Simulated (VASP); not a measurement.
# SiC (P6_3mc) in VASP: vibrations by perturbation theory with PBE

Aim: the vibrations by perturbation theory of SiC with PBE.

All numbers are computed with VASP 6.6.1; they aren't measurements. Logs are shortened: lines on timing, memory, paths and dates and some standing lists are left out, and cuts for length are marked.

### 1 The cell of the first run

Symmetry: P6_3mc, No. 186, hexagonal system. Conventional cell: a = 3.112 Å, b = 3.112 Å, c = 5.108 Å, α = 90.00°, β = 90.00°, γ = 120.00°. Within 2.5 Å of Si (site symmetry 3m) lie 4 C at 1.91 to 1.92 Å. Within 2.5 Å of C (site symmetry 3m) lie 4 Si at 1.91 to 1.92 Å.

### 2 Vibrations by perturbation theory, PBE (10.71 Å³/atom)

INCAR

```
PREC     = Accurate       # precision mode
ENCUT    = 600            # plane-wave cutoff, eV
EDIFF    = 1E-8           # SCF threshold, eV
ISMEAR   = 0              # smearing method
SIGMA    = 0.01           # smearing width, eV
LREAL    = False          # projectors in reciprocal space
LASPH    = True           # aspherical terms in the spheres
NELM     = 120            # most SCF steps
ALGO     = Normal         # electronic algorithm
ISIF     = 2              # what is computed and relaxed
LWAVE    = False          # write WAVECAR
LCHARG   = False          # write CHGCAR
GGA      = PE             # functional
IBRION   = 8              # ionic algorithm
NSW      = 1              # ionic steps
LEPSILON = True           # dielectric tensor by DFPT
GGA_COMPAT= False
```

KPOINTS

```
regular mesh
0
Gamma
  12 12 6
```

POSCAR

```
SiC
1.0
    3.1121936414      0.0000000000      0.0000000000
   -1.5560968207      2.6952387549      0.0000000000
    0.0000000000      0.0000000000      5.1083743161
Si C
2 2
Direct
    0.3333333333      0.6666666667      0.0045688737
    0.6666666667      0.3333333333      0.5045688737
    0.3333333333      0.6666666667      0.3804311263
    0.6666666667      0.3333333333      0.8804311263
```

Potentials or basis: VASP PAW PBE potentials, release 64 (Si, C).

Started as:

```console
$ cat potpaw_PBE.64/Si/POTCAR potpaw_PBE.64/C/POTCAR > POTCAR
$ mpirun -np 1 vasp_std > vasp.out
```

OUTCAR:

```text
PREC = Accurate
   ENCUT = 600
   EDIFF = 1E-8
   ISMEAR = 0
   LREAL = False
   LASPH = True
   NELM = 120
   ISIF = 2
   GGA = PE
   IBRION = 8
   NSW = 1
   LEPSILON = True

 ion  position               nearest neighbor table
   1  0.333  0.667  0.005-   4 1.91   4 1.91   4 1.91   3 1.92   2 3.12   2 3.12   2 3.12   2 3.12
                             2 3.12   2 3.12
   2  0.667  0.333  0.505-   3 1.91   3 1.91   3 1.91   4 1.92   1 3.12   1 3.12   1 3.12   1 3.12
                             1 3.12   1 3.12
   3  0.333  0.667  0.380-   2 1.91   2 1.91   2 1.91   1 1.92
   4  0.667  0.333  0.880-   1 1.91   1 1.91   1 1.91   2 1.92

  LATTYP: Found a hexagonal cell.
 ALAT       =     3.1121936414
 C/A-ratio  =     1.6414063213

  Lattice vectors:

 A1 = (   3.1121936414,   0.0000000000,   0.0000000000)
 A2 = (  -1.5560968207,   2.6952387549,   0.0000000000)
 A3 = (   0.0000000000,   0.0000000000,   5.1083743161)

Analysis of symmetry for initial positions (statically):
=====================================================================
 Subroutine PRICEL returns:
 Original cell was already a primitive cell.

 Routine SETGRP: Setting up the symmetry group for a
 hexagonal supercell.

 Subroutine GETGRP returns: Found 12 space group operations
 (whereof  6 operations were pure point group operations)
 out of a pool of 24 trial point group operations.

The static configuration has the point symmetry C_3v.
 The point group associated with its full space group is C_6v.

Analysis of symmetry for dynamics (positions and initial velocities):
=====================================================================
 Subroutine PRICEL returns:
 Original cell was already a primitive cell.

 Routine SETGRP: Setting up the symmetry group for a
 hexagonal supercell.

 Subroutine GETGRP returns: Found 12 space group operations
 (whereof  6 operations were pure point group operations)
 out of a pool of 24 trial point group operations.

The dynamic configuration has the point symmetry C_3v.
 The point group associated with its full space group is C_6v.

 Subroutine INISYM returns: Found 12 space group operations
 (whereof  6 operations are pure point group operations),
 and found     1 'primitive' translations

----------------------------------------------------------------------------------------

                                     Primitive cell

  volume of cell :      42.8496

  direct lattice vectors                    reciprocal lattice vectors
     3.112193641  0.000000000  0.000000000     0.321316767  0.185512322  0.000000000
    -1.556096821  2.695238755  0.000000000     0.000000000  0.371024644  0.000000000
     0.000000000  0.000000000  5.108374316     0.000000000  0.000000000  0.195756994

  length of vectors
     3.112193641  3.112193641  5.108374316     0.371024644  0.371024644  0.195756994

  position of ions in fractional coordinates (direct lattice)
     0.333333333  0.666666667  0.004568874
     0.666666667  0.333333333  0.504568874
     0.333333333  0.666666667  0.380431126
     0.666666667  0.333333333  0.880431126

  ion indices of the primitive-cell ions
   primitive index   ion index
                 1           1
[... 553 lines left out ...]
     0.00000 -0.00000 -0.82072

[... ionic steps 4 to 9 ...]

--------------------------------------- Ionic step       10  -------------------------------------------

------------------------ aborting loop because EDIFF is reached ----------------------------------------

[... ionic steps 11 to 11 ...]

--------------------------------------- Ionic step       12  -------------------------------------------

 Free energy of the ion-electron system (eV)
  ---------------------------------------------------
  ---------------------------------------------------
  free energy    TOTEN  =        -0.13426252 eV

  energy without entropy =       -0.13426252

------------------------ aborting loop because EDIFF is reached ----------------------------------------

 INTERNAL STRAIN TENSOR  FOR ION    3  DIRECTION 3   (eV/Angst):
 -----------------------------------------------------------------------------
     4.05372 -0.00000  0.00000
     0.00000  4.05372  0.00000
    -0.00000  0.00000 -7.54097

 MACROSCOPIC STATIC DIELECTRIC TENSOR (including local field effects in DFT)
 ------------------------------------------------------
           7.016665     0.000000     0.000000
           0.000000     7.016665     0.000000
           0.000000     0.000000     7.382753
 ------------------------------------------------------

 PIEZOELECTRIC TENSOR (including local field effects)  for field in x, y, z        (e  Angst)
          XX          YY          ZZ          XY          YZ          ZX
  --------------------------------------------------------------------------------
  x     0.00000     0.00000     0.00000    -0.00000     0.00000     1.54315
  y    -0.00000    -0.00000     0.00000     0.00000     1.54315     0.00000
  z     1.25787     1.25787    -2.19498     0.00000     0.00000     0.00000

 PIEZOELECTRIC TENSOR (including local field effects)  for field in x, y, z        (C/m^2)
          XX          YY          ZZ          XY          YZ          ZX
  --------------------------------------------------------------------------------
  x     0.00000     0.00000     0.00000    -0.00000     0.00000     0.57700
  y    -0.00000    -0.00000     0.00000     0.00000     0.57700     0.00000
  z     0.47033     0.47033    -0.82072     0.00000     0.00000     0.00000

 BORN EFFECTIVE CHARGES (including local field effects) (in |e|, cummulative output)
 ---------------------------------------------------------------------------------
 ion    1
    1     2.63007     0.00000     0.00000
    2     0.00000     2.63007     0.00000
    3     0.00000    -0.00000     2.82670
 ion    2
    1     2.63007    -0.00000     0.00000
    2    -0.00000     2.63007    -0.00000
    3     0.00000     0.00000     2.82670
 ion    3
    1    -2.63007     0.00000     0.00000
    2    -0.00000    -2.63007     0.00000
    3     0.00000    -0.00000    -2.82670
 ion    4
    1    -2.63007    -0.00000     0.00000
    2     0.00000    -2.63007     0.00000
    3     0.00000     0.00000    -2.82670

 INTERNAL STRAIN TENSOR FOR ION    4 for displacements in x,y,z  (eV/Angst):
          X           Y           Z          XY          YZ          ZX
  --------------------------------------------------------------------------------
  x     0.00000     0.00000     0.00000     7.94134    -0.00000     4.69644
  y     7.94134    -7.94134     0.00000     0.00000     4.89318    -0.00000
  z     4.05372     4.05372    -7.54097    -0.00000     0.00000     0.00000

 SECOND DERIVATIVES (NOT SYMMETRIZED)
 ------------------------------------
               1X          1Y          1Z          2X          2Y          2Z          3X          3Y          3Z          4X          4Y          4Z
  1X   -18.526571    0.000000   -0.000000    0.594104    0.000000    0.000000    2.197344    0.000000    0.000000   15.735123   -0.000000    0.000000
  1Y    -0.000000  -18.526571    0.000000   -0.000000    0.594104    0.000000   -0.000000    2.197344    0.000000    0.000000   15.735123    0.000000
  1Z     0.000000    0.000000  -25.309089    0.000000    0.000000    8.689031    0.000000    0.000000    7.732334    0.000000    0.000000    8.887724
  2X     0.594104    0.000000    0.000000  -18.526571    0.000000    0.000000   15.735123   -0.000000    0.000000    2.197344    0.000000    0.000000
  2Y    -0.000000    0.594104    0.000000   -0.000000  -18.526571    0.000000    0.000000   15.735123    0.000000   -0.000000    2.197344   -0.000000
  2Z     0.000000   -0.000000    8.689031    0.000000    0.000000  -25.309089   -0.000000    0.000000    8.887724    0.000000    0.000000    7.732334
  3X     2.197457    0.000000    0.000000   15.736044    0.000000    0.000000  -17.897117    0.000000    0.000000   -0.036385   -0.000000    0.000000
  3Y    -0.000000    2.197457    0.000000    0.000000   15.736044    0.000000    0.000000  -17.897117    0.000000    0.000000   -0.036385    0.000000
  3Z     0.000000    0.000000    7.683073    0.000000    0.000000    8.933680    0.000000    0.000000  -22.325816    0.000000   -0.000000    5.709063
  4X    15.736044    0.000000    0.000000    2.197457    0.000000    0.000000   -0.036385    0.000000    0.000000  -17.897117    0.000000    0.000000
  4Y     0.000000   15.736044    0.000000   -0.000000    2.197457    0.000000    0.000000   -0.036385   -0.000000    0.000000  -17.897117   -0.000000
  4Z     0.000000   -0.000000    8.933680    0.000000    0.000000    7.683073    0.000000    0.000000    5.709063    0.000000    0.000000  -22.325816

 Eigenvectors and eigenvalues of the dynamical matrix
 ----------------------------------------------------

   1 f  =   23.903651 THz   150.191066 2PiTHz  797.339956 cm-1    98.857511 meV
             X         Y         Z           dx          dy          dz
     -0.000000  1.796826  0.023340    -0.000000    0.000000    0.041014
      1.556097  0.898413  2.577527    -0.000000    0.000000   -0.041014
     -0.000000  1.796826  1.943385     0.000000   -0.000000    0.705916
      1.556097  0.898413  4.497572     0.000000   -0.000000   -0.705916
[... 71 lines left out ...]
  12 f/i=    0.001001 THz     0.006288 2PiTHz    0.033383 cm-1     0.004139 meV
             X         Y         Z           dx          dy          dz
     -0.000000  1.796826  0.023340    -0.000000   -0.000000   -0.591778
      1.556097  0.898413  2.577527    -0.000000   -0.000000   -0.591778
     -0.000000  1.796826  1.943385    -0.000000   -0.000000   -0.387039
      1.556097  0.898413  4.497572    -0.000000   -0.000000   -0.387039

--------------------------------------------------------------------------------------------------------

 MACROSCOPIC STATIC DIELECTRIC TENSOR IONIC CONTRIBUTION
 ------------------------------------------------------
           3.257848    -0.000000     0.000000
          -0.000000     3.257848    -0.000000
           0.000000    -0.000000     4.060881
 ------------------------------------------------------

 ELASTIC MODULI CONTR FROM IONIC RELAXATION (kBar)
 Direction    XX          YY          ZZ          XY          YZ          ZX
 --------------------------------------------------------------------------------
 XX        -338.7404    190.7033    137.7288      0.0000      0.0000      0.0000
 YY         190.7033   -338.7404    137.7288     -0.0000      0.0000     -0.0000
 ZZ         137.7288    137.7288   -256.2765      0.0000     -0.0000      0.0000
 XY           0.0000     -0.0000      0.0000   -264.7219     -0.0000     -0.0000
 YZ           0.0000     -0.0000     -0.0000     -0.0000    -84.8208      0.0000
 ZX           0.0000     -0.0000      0.0000      0.0000      0.0000    -91.7082
 --------------------------------------------------------------------------------

 PIEZOELECTRIC TENSOR IONIC CONTR  for field in x, y, z        (C/m^2)
          XX          YY          ZZ          XY          YZ          ZX
  --------------------------------------------------------------------------------
  x     0.00000    -0.00000     0.00000     0.00000     0.00000    -0.51433
  y     0.00000    -0.00000    -0.00000    -0.00000    -0.49464     0.00000
  z    -0.51588    -0.51588     0.95992    -0.00000     0.00000    -0.00000
```

Run time: 31 min. Hardware: 1 thread of Oxide Virtual Turin-like, shared host; peak memory 0.67 GiB.

What came out:

* Electronic dielectric tensor (diagonal): 7.02, 7.02, 7.38
* Born charges (mean of the diagonal): Si +2.70; C -2.70 e
* Highest phonon frequency at Γ, LO-TO splitting left out: 797 cm⁻¹

Phonon frequencies in cm⁻¹ (negative: imaginary):
| q point | frequencies |
| --- | --- |
| (0.000, 0.000, 0.000) | 0 0 0 257 257 573 723 723 733 761 761 797 |

Electronic dielectric tensor:
```
7.02 0.00 0.00
0.00 7.02 0.00
0.00 0.00 7.38
```

Born effective charge tensors (e):
atom 1, Si
```
2.63 0.00 0.00
0.00 2.63 0.00
0.00 0.00 2.83
```
atom 2, Si
```
2.63 0.00 0.00
0.00 2.63 0.00
0.00 0.00 2.83
```
atom 3, C
```
-2.63  0.00  0.00
 0.00 -2.63  0.00
 0.00  0.00 -2.83
```
atom 4, C
```
-2.63  0.00  0.00
 0.00 -2.63  0.00
 0.00  0.00 -2.83
```

Caveat: the cell stands under pressure or tension, which shifts response properties.
